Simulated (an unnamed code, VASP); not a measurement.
Two plane-wave programs on CrTeSe

Contents of POSCAR:

```
CrTeSe
1.0
    3.3672455610      0.0000000000      0.0000000000
   -1.6836227805      2.9161201966      0.0000000000
    0.0000000000      0.0000000000     30.2706176368
Cr Se Te
1 1 1
Direct
    0.0000000000      0.0000000000      0.3010974394
    0.3333333333      0.6666666667      0.3488485343
    0.6666666667      0.3333333333      0.2420080764
```

The input INCAR.step1:

```
  ALGO = Normal
  DIPOL = 0.5 0.5 0.297
  EDIFF = 1E-4
  ENCUT = 520
  GGA = PE
  IDIPOL = 3
  ISMEAR = -1
  LASPH = True
  LCHARG = False
  LDIPOL = True
  LREAL = False
  LWAVE = True
  NBANDS = 19
  NELM = 100
  PREC = Accurate
  SIGMA = 0.02
```

INCAR.step2

```
  ALGO = Normal
  DIPOL = 0.5 0.5 0.297
  EDIFF = 1E-7
  ENCUT = 520
  IDIPOL = 3
  ISIF = 2
  ISMEAR = -1
  ISTART = 1
  LASPH = True
  LCHARG = False
  LDIPOL = True
  LMIXTAU = True
  LREAL = False
  LWAVE = False
  METAGGA = R2SCAN
  NBANDS = 19
  NELM = 100
  PREC = Accurate
  SIGMA = 0.02
```

KPOINTS

```
k-points
0
Gamma
  12 12 1
```

Input for the unnamed code:

```yaml
crystal:
  lattice:
    - [3.367245561, 0.0, 0.0]
    - [-1.6836227805, 2.9161201966, 0.0]
    - [0.0, 0.0, 30.2706176368]
  atoms:
    - { symbol: Cr, position: [0.0, 0.0, 0.3010974394] }
    - { symbol: Se, position: [0.3333333333, 0.6666666667, 0.3488485343] }
    - { symbol: Te, position: [0.6666666667, 0.3333333333, 0.2420080764] }
  periodic: [true, true, false]
kpoints:
  mp_grid: { grid: [12, 12, 1] }
  band_path:
    path:
      - [0.0, 0.0, 0.0]
      - [0.5, 0.0, 0.0]
      - [0.3333333333, 0.3333333333, 0.0]
      - [0.3, 0.3, 0.0]
    npoints: 1
hamiltonian:
  xc: r2scan
scf:
  occupations: { method: fermi_dirac, width: 0.02 }
  n_extra_bands: 4
output:
  forces: true
  stress: true
  eigenvalues: true
```

Alike in both runs: task single point; functional r2SCAN; k mesh 12 × 12 × 1; occupations fermi-dirac, width 0.02 eV; no spin polarisation.

|  | VASP | unnamed code |
| --- | --- | --- |
| version | VASP 6.6.1 | unnamed code |
| potentials or method | VASP PAW PBE potentials, release 64 (Cr_pv, Se, Te) | plane waves, PAW |
| plane-wave cutoff (eV) | 520 | 500 |
| valence electrons in the cell | 24 | 46 |

|  | VASP | unnamed code | unnamed code less VASP |
| --- | --- | --- | --- |
| rms of the force components (eV/Å) | 0.004 | 0.000 | -0.0043 |

VASP's potentials were made for PBE, not for r2SCAN. Atom by atom the forces differ by 0.004 eV/Å (rms over components). VASP's potentials hold 24 valence electrons a cell and the unnamed code's 46, so a difference there can come from the potentials and not from the codes.

Spin-orbit coupling is off throughout.

How long it took:

|  | unnamed code | VASP |
| --- | --- | --- |
| wall time | 27 s | not given |
| run on | 2 threads | 1 core |
| processor | Arm Neoverse V1 | Intel Xeon 8259CL |
| launch command | `dft run input.yaml --threads 2 --pin off --max-ram 2764MiB --backend cpu --events-out ev --progress --plain --runs-dir out` | `mpirun -np 1 vasp_std > vasp.out` |

Each time is that of a single run on a host shared with other jobs, which can slow it. A run may also have computed things that aren't shown. The unnamed code was a development build.
